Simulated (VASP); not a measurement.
Write the native input for VASP 6.6.1 that does the following.

| Property | Result |
| --- | --- |
| Task | single point |
| Functional | PBE |
| Potentials or basis | VASP PAW PBE potentials, release 64 (Al, Br, Se, Ga_d) |
| Cutoff | 400 eV |
| k mesh | 3 × 4 × 1 |
| Occupations | fermi-dirac, width 0.1 eV |
| Spin | no spin polarisation |
| Dipole correction | no |
| Further INCAR settings | ALGO = Normal; EDIFF = 1e-06; NBANDS = 52 |

The structure of Al5Ga2Se2Br4 (an interface model) lies in POSCAR:

```
Al5Ga2Se2Br4
1.0
   -5.6424060000     -0.0183250000      0.0762960000
   -1.4189320000      3.8328120000     -0.0360940000
    0.1922880000      0.2100160000    -14.9458200000
Al Br Se Ga
5 4 2 2
Direct
    0.1494032886      0.6988830809      0.7713095961
    0.1344998515      0.7153015520      0.4596856316
    0.5512909404      0.4851099565      0.9236684059
    0.5430135240      0.4976180388      0.6200591024
    0.9917868293      0.4372718090      0.3086043776
    0.6238708521      0.9693982538      0.7624284509
    0.6286127159      0.9649336351      0.4638842379
    0.0389393648      0.2753766204      0.9240379232
    0.0427224626      0.2514779761      0.6207388224
    0.0290320339      0.4296649704      0.0756464149
    0.6142980001      0.1189926803      0.2058435441
    0.1718397644      0.8626436944      0.2143163390
    0.4434227597      0.7128930899      0.0706495341
```

The input as run:

INCAR

```
PREC     = Accurate       # precision mode
ENCUT    = 400            # plane-wave cutoff, eV
EDIFF    = 1E-6           # SCF threshold, eV
ISMEAR   = -1             # smearing method
SIGMA    = 0.1            # smearing width, eV
LREAL    = False          # projectors in reciprocal space
LASPH    = True           # aspherical terms in the spheres
NELM     = 120            # most SCF steps
ALGO     = Normal         # electronic algorithm
ISIF     = 2              # what is computed and relaxed
LWAVE    = False          # write WAVECAR
LCHARG   = False          # write CHGCAR
GGA      = PE             # functional
NBANDS   = 52             # bands
GGA_COMPAT= False
```

KPOINTS

```
regular mesh
0
Gamma
  3 4 1
```

Potentials or basis: VASP PAW PBE potentials, release 64 (Al, Br, Se, Ga_d).

The run is started by

```sh
$ cat potpaw_PBE.64/Al/POTCAR potpaw_PBE.64/Br/POTCAR potpaw_PBE.64/Se/POTCAR potpaw_PBE.64/Ga_d/POTCAR > POTCAR
$ mpirun -np 1 vasp_std > vasp.out
```

It gave:

The pressure is 1.3 GPa, the largest force is 3.356 eV/Å and the band gap on the k mesh is zero (an odd number of electrons rules out a gap without spin polarisation).

Caveat: the k points lie up to 0.42 Å⁻¹ apart, too coarse for converged energies and pressures of a metal; an odd number of electrons without spin polarisation forces a metal; a magnetic or distorted state may lie lower.

It took 100 s on 1 thread of Intel Xeon 8481C, with other jobs on the host, peak memory 0.36 GiB.
